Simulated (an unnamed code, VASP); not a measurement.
**Two plane-wave programs on Tl3ICl2**

```
CELL_PARAMETERS angstrom
3.82223 -6.60863 0.00493
3.82223 6.60863 0.00493
-0.02330 0.00000 4.46221
ATOMIC_POSITIONS crystal
Tl 0.00000 0.50000 0.50000
Tl 0.50000 0.00000 0.50000
Tl 0.50000 0.50000 0.50000
I 0.00000 0.00000 0.00000
Cl 0.66689 0.33311 0.00000
Cl 0.33311 0.66689 0.00000
```

Change from the starting cell: species swapped into the YB2Ir3 type (C2/m, No. 12).

Alike in both runs: functional PBE; k mesh 2 × 2 × 3; occupations gaussian, width 0.15 eV; no spin polarisation.

The unnamed code relaxed the structure, and its values are those at the end. VASP's run is a single point on that final structure, the one shown.

|  | VASP | unnamed code |
| --- | --- | --- |
| version | VASP 6.6.1 | unnamed code |
| potentials or method | VASP PAW PBE potentials, release 64 (Tl_d, I, Cl) | scalar-relativistic, plane waves, PAW |
| plane-wave cutoff (eV) | 500 | 420 |
| valence electrons in the cell | 60 | 70 |

|  | VASP | unnamed code | unnamed code less VASP |
| --- | --- | --- | --- |
| gap on the k mesh at the Fermi level (eV) | 0.57 | 0.57 | -0.002 |
| least direct gap on the mesh (eV) | 0.57 | 0.57 | -0.002 |
| pressure (GPa) | 0.5 | 0.5 | +0.05 |

VASP's potentials hold 60 valence electrons a cell and the unnamed code's 70, so a difference there can come from the potentials and not from the codes.

The k mesh is coarse, so the values compare programs but aren't converged. Neither program's run includes spin-orbit coupling.

Time and hardware:

- unnamed code: 46 s of wall time on 1 thread of an Intel Xeon at 2.5 GHz (Skylake/Cascade Lake), started by `dft run input.yaml --threads 1 --pin off --max-ram 2560MiB --backend cpu --events-out ev --progress --plain --runs-dir out`.

Each time is that of a single run on a shared host, so it is rough. The unnamed code's time covers its whole relaxation, of 4 steps. The unnamed code was a development build. These times show the scale of the cost.
